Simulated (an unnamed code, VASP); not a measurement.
One calculation of Hf3Si2O, two programs

```xyz
6
Lattice="6.4517 0.0000 0.0000 -3.2259 5.5874 0.0000 0.0000 0.0000 3.7180" Properties=species:S:1:pos:R:3 pbc="T T T"
Hf    3.2259    0.0000    1.8590
Hf   -1.6129    2.7937    1.8590
Hf    1.6129    2.7937    1.8590
Si    0.0000    3.7249    0.0000
Si    3.2259    1.8625    0.0000
O     0.0000    0.0000    0.0000
```

Change from the starting cell: species swapped into the PrCo3Ni2 type (P6/mmm, No. 191).

Alike in both runs: functional PBE; k mesh 3 × 3 × 6; occupations gaussian, width 0.1 eV; no spin polarisation.

The unnamed code relaxed the structure, and its values are those at the end. VASP's run is a single point on that final structure, the one shown.

|  | VASP | unnamed code |
| --- | --- | --- |
| version | VASP 6.6.1 | unnamed code |
| potentials or method | VASP PAW PBE potentials, release 64 (Hf_pv, Si, O) | scalar-relativistic, plane waves, PAW |
| plane-wave cutoff (eV) | 520 | 420 |
| valence electrons in the cell | 44 | 92 |

The unnamed code gave:

* gap on the k mesh at the Fermi level (eV): none
* pressure (GPa): -0.1

**Question.** What did VASP give for the same quantities?

**Answer.** gap on the k mesh at the Fermi level (eV): none; pressure (GPa): -0.3.

A gap of «none» marks a metal or a gap that the smearing closes. VASP's potentials hold 44 valence electrons a cell and the unnamed code's 92, so a difference there can come from the potentials and not from the codes.

The k mesh is coarse, so the values compare programs but aren't converged. Spin-orbit coupling is off throughout.

Run times:

|  | unnamed code | VASP |
| --- | --- | --- |
| wall time | 27 s | not given |
| run on | 1 thread | 1 core |
| processor | Intel Xeon at 2.5 GHz (Skylake/Cascade Lake) | Intel Xeon 6975P-C (Granite Rapids) |
| launch command | `dft run input.yaml --threads 1 --pin off --max-ram 2560MiB --backend cpu --events-out ev --progress --plain --runs-dir out` | `mpirun -np 1 vasp_std > vasp.out` |

Each run was timed once on a host shared with other jobs, which can slow it. The unnamed code's time covers its whole relaxation, of 2 steps. The unnamed code was a development build.
